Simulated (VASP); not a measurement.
# Si2Mo in VASP: single point with PBE

Aim: the single point of Si2Mo with PBE.

Everything below comes from runs of VASP 6.6.1. Logs are shortened: lines on timing, memory, paths and dates and some standing lists are left out, and cuts for length are marked.

**1. The cell of the first run**

The cell holds a slab with vacuum, 6 atoms: a = 3.217 Å, b = 3.217 Å, c = 31.326 Å, α = 90.00°, β = 90.00°, γ = 90.00°.

**2. Single point, PBE**

Contents of INCAR:

```
SYSTEM = Si2Mo
ALGO     = Normal         ! electronic algorithm
DIPOL    = 0.5 0.5 0.421
EDIFF    = 1E-6           ! SCF threshold, eV
ENCUT    = 400            ! plane-wave cutoff, eV
GGA      = PE             ! functional
GGA_COMPAT= .FALSE.      
IDIPOL   = 3            
ISIF     = 2              ! what is computed and relaxed
ISMEAR   = 1              ! smearing method
LASPH    = .TRUE.         ! aspherical terms in the spheres
LCHARG   = .FALSE.        ! write CHGCAR
LDIPOL   = .TRUE.       
LREAL    = .FALSE.        ! projectors in reciprocal space
LWAVE    = .FALSE.        ! write WAVECAR
NBANDS   = 31             ! bands
NELM     = 120            ! most SCF steps
NELMDL   = -8           
PREC     = Accurate       ! precision mode
SIGMA    = 0.1            ! smearing width, eV
```

Contents of KPOINTS:

```
k-points
0
G
  10 10 1
  0 0 0
```

Contents of POSCAR:

```
Si2Mo
1.0
    3.2165956306      0.0000000000      0.0000000000
    0.0000000000      3.2165956306      0.0000000000
    0.0000000000      0.0000000000     31.3256474002
Si Mo
4 2
Direct
    0.0000000000      0.0000000000      0.3192272413
    0.0000000000      1.0000000000      0.3995590494
    0.5000000000      0.5000000000      0.4415807322
    0.5000000000      0.5000000000      0.5287174555
    0.5000000000      0.5000000000      0.3573242150
    0.0000000000      0.0000000000      0.4823393012
```

Potentials or basis: VASP PAW PBE potentials, release 64 (Si, Mo_sv).

On the command line:

```sh
cat potpaw_PBE.64/Si/POTCAR potpaw_PBE.64/Mo_sv/POTCAR > POTCAR
mpirun -np 1 vasp_std > vasp.out
```

OUTCAR:

```text
SYSTEM = Si2Mo
   EDIFF = 1E-6
   ENCUT = 400
   GGA = PE
   ISIF = 2
   ISMEAR = 1
   LASPH = .TRUE.
   LREAL = .FALSE.
   NELM = 120
   NELMDL = -8
   PREC = Accurate

 ion  position               nearest neighbor table
   1  0.000  0.000  0.319-   2 2.52   5 2.57   5 2.57   5 2.57   5 2.57
   2  0.000  0.000  0.400-   1 2.52   6 2.59   3 2.63   3 2.63   3 2.63   3 2.63   5 2.63   5 2.63
                             5 2.63   5 2.63
   3  0.500  0.500  0.442-   6 2.61   6 2.61   6 2.61   6 2.61   2 2.63   2 2.63   2 2.63   2 2.63
                             5 2.64   4 2.73
   4  0.500  0.500  0.529-   6 2.70   6 2.70   6 2.70   6 2.70   3 2.73
   5  0.500  0.500  0.357-   1 2.57   1 2.57   1 2.57   1 2.57   2 2.63   2 2.63   2 2.63   2 2.63
                             3 2.64
   6  0.000  0.000  0.482-   2 2.59   3 2.61   3 2.61   3 2.61   3 2.61   4 2.70   4 2.70   4 2.70
                             4 2.70

  LATTYP: Found a simple tetragonal cell.
 ALAT       =     3.2165956306
 C/A-ratio  =     9.7387583015

  Lattice vectors:

 A1 = (   3.2165956306,   0.0000000000,   0.0000000000)
 A2 = (   0.0000000000,   3.2165956306,   0.0000000000)
 A3 = (   0.0000000000,   0.0000000000,  31.3256474002)

Analysis of symmetry for initial positions (statically):
=====================================================================
 Subroutine PRICEL returns:
 Original cell was already a primitive cell.

 Routine SETGRP: Setting up the symmetry group for a
 simple tetragonal supercell.

 Subroutine GETGRP returns: Found  8 space group operations
 (whereof  8 operations were pure point group operations)
 out of a pool of 16 trial point group operations.

The static configuration has the point symmetry C_4v.

Analysis of symmetry for dynamics (positions and initial velocities):
=====================================================================
 Subroutine PRICEL returns:
 Original cell was already a primitive cell.

 Routine SETGRP: Setting up the symmetry group for a
 simple tetragonal supercell.

 Subroutine GETGRP returns: Found  8 space group operations
 (whereof  8 operations were pure point group operations)
 out of a pool of 16 trial point group operations.

The dynamic configuration has the point symmetry C_4v.

 Subroutine INISYM returns: Found  8 space group operations
 (whereof  8 operations are pure point group operations),
 and found     1 'primitive' translations

----------------------------------------------------------------------------------------

[... 108 lines left out ...]
   NUPDOWN=      -1.0000    fix difference up-down
   EMIN   =  10.00;   EMAX   =-10.00  energy-range for DOS
   EFERMI =   0.00;   METHOD = LEGACY
   ISMEAR =     1;   SIGMA  =   0.10  broadening in eV -4-tet -1-fermi 0-gaus
   EFERMI_NEDOS =   21; number of points for ismear=-14 and -15
   IALGO  =     38    algorithm
   IMIX   =      4    mixing-type and parameters
     AMIX     =   0.40;   BMIX     =  1.00
     AMIX_MAG =   1.60;   BMIX_MAG =  1.00
  volume/ion in A,a.u.               =      54.02       364.53
  Fermi-wavevector in a.u.,A,eV,Ry     =   0.841385  1.589987  9.631953  0.707929
  Thomas-Fermi vector in A             =   1.955921
   LORBIT       =      0    0 simple, 1 ext, 2 COOP (PROOUT), +10 PAW based schemes
   GGA     = PE    functional components
   LHFCALC =     F    Hartree Fock is set to
   AEXX    =    0.0000 exact exchange contribution
   IVDW    =     0    specifies the selected vdW correction
   LEPSILON=     F    determine dielectric tensor
   LRPA    =     F    only Hartree local field effects (RPA)
 non-spin polarized calculation
 Methfessel and Paxton  Order N= 1 SIGMA  =   0.10
  energy-cutoff  :      400.00
  volume of cell :      324.11
 maximum number of plane-waves:      5951
 NGX is ok and might be reduce to    24
   NGX = 11   NGY = 11   NGZ =103

 dipolmoment           0.000000      0.000000     -0.001686 electrons x Angstroem

 number of electron      44.0000006 magnetization

 dipolmoment           0.000000      0.000000      0.014143 electrons x Angstroem

 Free energy of the ion-electron system (eV)
  ---------------------------------------------------
  ext. energy  EPLUGINS =         0.00000000
  ---------------------------------------------------
  free energy    TOTEN  =       -43.43269116 eV

  energy without entropy =      -43.43565038  energy(sigma->0) =      -43.43367757

 E-fermi :  -0.3860     XC(G=0):  -3.8162

 val. band max:       -0.4394170946   @ k =   0.5000   0.0000   0.0000
 cond. band min:      -0.3769657486   @ k =   0.5000   0.0000   0.0000
 fundamental gap:      0.0624513460
 Fermi energy:        -0.3859537203

 k-point     1 :       0.0000    0.0000    0.0000
  band No.  band energies     occupation
      1     -60.9224      2.00000
      2     -60.8784      2.00000
      3     -35.0544      2.00000
      4     -35.0429      2.00000
      5     -35.0147      2.00000
      6     -35.0147      2.00000
[... 703 lines left out ...]
     30       3.8127      0.00000
     31       3.9697      0.00000

------------------------ aborting loop because EDIFF is reached ----------------------------------------

 vacuum level on the upper side and lower side of the slab       (xc-potential included)         0.108        -0.135

  FORCE on cell =-STRESS in cart. coord.  units (eV):
  Direction    XX          YY          ZZ          XY          YZ          ZX
  --------------------------------------------------------------------------------------
  -------------------------------------------------------------------------------------
  Total       -1.5097367     -1.5097367     -3.7940956      0.0000000      0.0000000      0.0000000
  in kB       -7.4630921     -7.4630921    -18.7553798      0.0000000      0.0000000      0.0000000
  external PRESSURE =     -11.2271880 kB  Pullay stress =       0.0000000 kB

 VOLUME and BASIS-vectors are now :
 -----------------------------------------------------------------------------
  energy-cutoff  :      400.00
  volume of cell :      324.11
      direct lattice vectors                 reciprocal lattice vectors
     3.216595631  0.000000000  0.000000000     0.310887695  0.000000000  0.000000000
     0.000000000  3.216595631  0.000000000     0.000000000  0.310887695  0.000000000
     0.000000000  0.000000000 31.325647400     0.000000000  0.000000000  0.031922724

 POSITION                                       TOTAL-FORCE (eV/Angst)
 -----------------------------------------------------------------------------------
      0.00000      0.00000     10.00000         0.000000      0.000000     -0.003572
      0.00000      0.00000     12.51645        -0.000000      0.000000      0.163802
      1.60830      1.60830     13.83280        -0.000000     -0.000000      0.394332
      1.60830      1.60830     16.56242        -0.000000      0.000000     -1.185209
      1.60830      1.60830     11.19341        -0.000000      0.000000      0.240839
      0.00000      0.00000     15.10959         0.000000      0.000000      0.389808
 -----------------------------------------------------------------------------------
    total drift:                                0.000000     -0.000000     -0.000190

  FREE ENERGIE OF THE ION-ELECTRON SYSTEM (eV)
  ---------------------------------------------------
  free  energy   TOTEN  =       -43.4326911556 eV

  energy  without entropy=      -43.4356503846  energy(sigma->0) =      -43.43367757

 vacuum level on the upper side and lower side of the slab         4.278         4.029
```

Run time: 13 min. Hardware: 1 thread of Intel Xeon 8259CL, shared host; peak memory 0.4 GiB.

Results:

```yaml
Free_energy: -43.4327 eV
Largest_force: 1.185 eV/Å
Band_gap_on_the_k_mesh: zero (bands 22 and 23 overlap by 0.57 eV)
```

Forces on the atoms (eV/Å):
```
Si   0.000  0.000 -0.004
Si   0.000  0.000  0.164
Si   0.000  0.000  0.394
Si   0.000  0.000 -1.185
Mo   0.000  0.000  0.241
Mo   0.000  0.000  0.390
```

Levels at points of the mesh, in eV from the Fermi level:
| k point | band 20 | band 21 | band 22 | band 23 | band 24 | band 25 |
| --- | --- | --- | --- | --- | --- | --- |
| (0.00, 0.00, 0.00) | -0.54 | 0.49 | 0.52 | 0.90 | 1.32 | 1.32 |
| (0.50, 0.00, 0.00) | -1.61 | -0.41 | -0.15 | -0.05 | 0.01 | 2.36 |
| (0.50, 0.50, 0.00) | -1.71 | -1.46 | -1.46 | 1.09 | 1.12 | 2.43 |

The gap in the log of VASP goes by the Fermi energy; the results here count the filled bands.